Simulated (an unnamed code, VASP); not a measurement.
**One calculation of GaP, two programs**

POSCAR

```
GaP
1.0
    0.0682715257      2.7254102088      2.7254102088
    2.7254102088      0.0682715257      2.7254102088
    2.7936817345      2.7936817345      0.0000000000
Ga P
1 1
Direct
    0.0033231162      0.0033231162     -0.0033231162
    0.2466768838      0.2466768838      0.2533231162
```

INCAR.step1

```
SYSTEM = GaP
ALGO = Normal
EDIFF = 1E-5
ENCUT = 520
GGA = PE
ISIF = 2
ISMEAR = 0
KPAR = 2
LASPH = .TRUE.
LCHARG = .FALSE.
LREAL = .FALSE.
LWAVE = .TRUE.
NBANDS = 16
NELM = 80
PREC = Accurate
SIGMA = 0.01
```

File INCAR.step2:

```
SYSTEM = GaP
ALGO = Normal
EDIFF = 1E-6
ENCUT = 520
GGA = PE
HFSCREEN = 0.2079
ISIF = 2
ISMEAR = 0
ISTART = 1
KPAR = 2
LASPH = .TRUE.
LCHARG = .FALSE.
LHFCALC = .TRUE.
LREAL = .FALSE.
LWAVE = .FALSE.
NBANDS = 16
NELM = 80
PREC = Accurate
PRECFOCK = Normal
SIGMA = 0.01
```

File KPOINTS:

```
k-points
0
G
  6 6 6
  0 0 0
```

Input for the unnamed code:

```yaml
crystal:
  lattice:
    - [0.0682715257, 2.7254102088, 2.7254102088]
    - [2.7254102088, 0.0682715257, 2.7254102088]
    - [2.7936817345, 2.7936817345, 0.0]
  atoms:
    - { symbol: Ga, position: [0.0033231162, 0.0033231162, -0.0033231162] }
    - { symbol: P, position: [0.2466768838, 0.2466768838, 0.2533231162] }
kpoints:
  mp_grid: { grid: [6, 6, 6] }
  band_path:
    path:
      - [0.0, 0.0, 0.0]
      - [-0.5, -0.5, 0.0]
      - [-0.375, -0.375, 0.25]
      - [-0.375, 0.0, 0.375]
      - [0.0, 0.0, 0.5]
      - [-0.5, -0.25, 0.25]
    npoints: 1
hamiltonian:
  xc: hse06
scf:
  occupations: { method: fixed }
  n_extra_bands: 4
output:
  forces: true
  stress: true
  eigenvalues: true
  write_density: true
  write_potential: true
  elf: true
  volumetric_format: npy
```

Change from the starting cell: shear_xy strain +5.0%.

Alike in both runs: task single point; functional HSE06; k mesh 6 × 6 × 6; no spin polarisation.

|  | VASP | unnamed code |
| --- | --- | --- |
| version | VASP 6.6.1 | unnamed code |
| potentials or method | VASP PAW PBE potentials, release 64 (Ga_d, P) | plane waves, PAW |
| plane-wave cutoff (eV) | 520 | 420 |
| occupations | gaussian, width 0.01 eV | fixed |
| valence electrons in the cell | 18 | 18 |

VASP gave:

| Quantity | Value |
| --- | --- |
| gap on the k mesh at the Fermi level (eV) | 1.78 |
| pressure (GPa) | 0.6 |
| traceless stress, the component that is largest in VASP (GPa) | -3.67 |
| rms of the force components (eV/Å) | 0.003 |

Problem. What did the unnamed code give for the same quantities?

Solution. gap on the k mesh at the Fermi level (eV): 1.78; pressure (GPa): 0.8; traceless stress, the component that is largest in VASP (GPa): -3.67; rms of the force components (eV/Å): 0.007.

Atom by atom the forces differ by 0.004 eV/Å (rms over components). The unnamed code's warnings: stress exchange threshold loose, stress scf threshold loose.

Cost of the runs:

|  | unnamed code | VASP |
| --- | --- | --- |
| wall time | 14 s | not given |
| run on | 4 threads | 2 cores (one MPI rank each) |
| processor | AMD EPYC 9R45 (Zen 5) | Intel Xeon Platinum 8259CL (Skylake/Cascade Lake) |
| launch command | `dft run input.yaml --threads 4 --pin off --max-ram 4608MiB --backend cpu --events-out ev --progress --plain --runs-dir out` | `mpirun -np 2 vasp_std > vasp.out` |

Each time is that of a single run on a host shared with other jobs, which can slow it. A time includes anything else that the run computed. The unnamed code was a development build.
